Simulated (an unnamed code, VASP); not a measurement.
## KBr: VASP beside the unnamed code

```xyz
4
Lattice="3.7661 0.0000 0.0000 0.0000 3.7661 0.0000 0.0000 0.0000 7.5321" Properties=species:S:1:pos:R:3 pbc="T T T"
K     0.0000    0.0000    0.0000
K     0.0000    0.0000    3.7661
Br    1.5544    1.8830    1.8830
Br    2.2116    1.8830    5.6491
```

Change from the starting cell: mode 4 frozen in at -0.334 Å, equal normal strain along x, y and z -0.0167.

Alike in both runs: task single point; functional LDA; k mesh 6 × 6 × 4; occupations gaussian, width 0.05 eV; no spin polarisation.

|  | VASP | unnamed code |
| --- | --- | --- |
| version | VASP 6.6.1 | unnamed code |
| potentials or method | VASP PAW LDA potentials, release 64 (K_sv, Br) | scalar-relativistic, plane waves, PAW |
| plane-wave cutoff (eV) | 520 | 420 |
| valence electrons in the cell | 32 | 32 |

```csv
,VASP,unnamed code,unnamed code less VASP
gap on the k mesh at the Fermi level (eV),4.25,4.24,-0.010
least direct gap on the mesh (eV),4.50,4.49,-0.011
pressure (GPa),2.6,2.4,-0.15
"traceless stress, the component that is largest in VASP (GPa)",-0.42,-0.40,+0.022
rms of the force components (eV/Å),0.192,0.186,-0.0058
```

LDA's correlation is that of Perdew and Zunger in VASP and of Perdew and Wang (1992) in the unnamed code. Atom by atom the forces differ by 0.006 eV/Å (rms over components).

Time and hardware:

|  | VASP | unnamed code |
| --- | --- | --- |
| wall time | not given | 5.3 s |
| run on | 1 core | 1 thread |
| processor | Intel Xeon 8259CL | Arm Neoverse V1 |
| launch command | `mpirun -np 1 vasp_std > vasp.out` | `dft run input.yaml --threads 1 --pin off --max-ram 2048MiB --backend cpu --events-out ev --progress --plain --runs-dir out` |

Each run was timed once on a host shared with other jobs, which can slow it. A run may also have computed things that aren't shown. The unnamed code was a development build. These times show the scale of the cost.
